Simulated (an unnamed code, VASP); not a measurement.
YbN in VASP and in the unnamed code

The input INCAR:

```
SYSTEM = YbN
PREC     = Accurate       ! precision mode
ENCUT    = 520            ! plane-wave cutoff, eV
EDIFF    = 1E-8           ! SCF threshold, eV
ISMEAR   = -1             ! smearing method
SIGMA    = 0.08           ! smearing width, eV
LREAL    = .FALSE.        ! projectors in reciprocal space
LASPH    = .TRUE.         ! aspherical terms in the spheres
NELM     = 60             ! most SCF steps
ALGO     = Normal         ! electronic algorithm
ISIF     = 2              ! what is computed and relaxed
LWAVE    = .FALSE.        ! write WAVECAR
LCHARG   = .FALSE.        ! write CHGCAR
GGA      = PE             ! functional
LEFG     = .TRUE.       
NBANDS   = 22             ! bands
```

The input KPOINTS:

```
Automatic mesh
0
G
  11 11 11
  0 0 0
```

Contents of POSCAR:

```
YbN
1.0
    0.0000000000      2.5898587453      2.5898587453
    2.5898587453      0.0000000000      2.5898587453
    2.5898587453      2.5898587453      0.0000000000
Yb N
1 1
Direct
    0.0000000000      0.0000000000      0.0000000000
    0.2500000000      0.2500000000      0.2500000000
```

Input for the unnamed code:

```yaml
crystal:
  lattice:
    - [0.0, 2.5898587453, 2.5898587453]
    - [2.5898587453, 0.0, 2.5898587453]
    - [2.5898587453, 2.5898587453, 0.0]
  atoms:
    - { symbol: Yb, position: [0.0, 0.0, 0.0] }
    - { symbol: "N", position: [0.25, 0.25, 0.25] }
kpoints:
  mp_grid: { grid: [11, 11, 11] }
  band_path:
    path:
      - [0.0, 0.0, 0.0]
      - [-0.5, -0.5, 0.0]
      - [-0.375, -0.375, 0.25]
      - [-0.375, 0.0, 0.375]
      - [0.0, 0.0, 0.0]
      - [0.0, 0.0, 0.5]
      - [-0.5, -0.25, 0.25]
      - [-0.5, -0.5, 0.0]
    npoints: 8
scf:
  occupations: { method: fermi_dirac, width: 0.08 }
hamiltonian:
  xc: pbe
  pseudopotentials: { kind: paw }
output:
  forces: true
  stress: true
  eigenvalues: true
  efg: { contact_densities: true }
  populations: true
  bader: true
  dos: { projected: true, de: 0.2, e_range: [-14, 8] }
```

Alike in both runs: task electric field gradients; functional PBE; k mesh 11 × 11 × 11; occupations fermi-dirac, width 0.08 eV; no spin polarisation.

|  | VASP | unnamed code |
| --- | --- | --- |
| version | VASP 6.6.1 | unnamed code |
| potentials or method | VASP PAW PBE potentials, release 64 (Yb, N) | PAW with the unnamed code's default frozen-core files, scalar-relativistic |
| plane-wave cutoff (eV) | 520 | 420 |
| valence electrons in the cell | 29 | 29 |

|  | VASP | unnamed code | unnamed code less VASP |
| --- | --- | --- | --- |
| pressure (GPa) | 0.5 | 0.0 | -0.52 |

Spin-orbit coupling is off throughout.
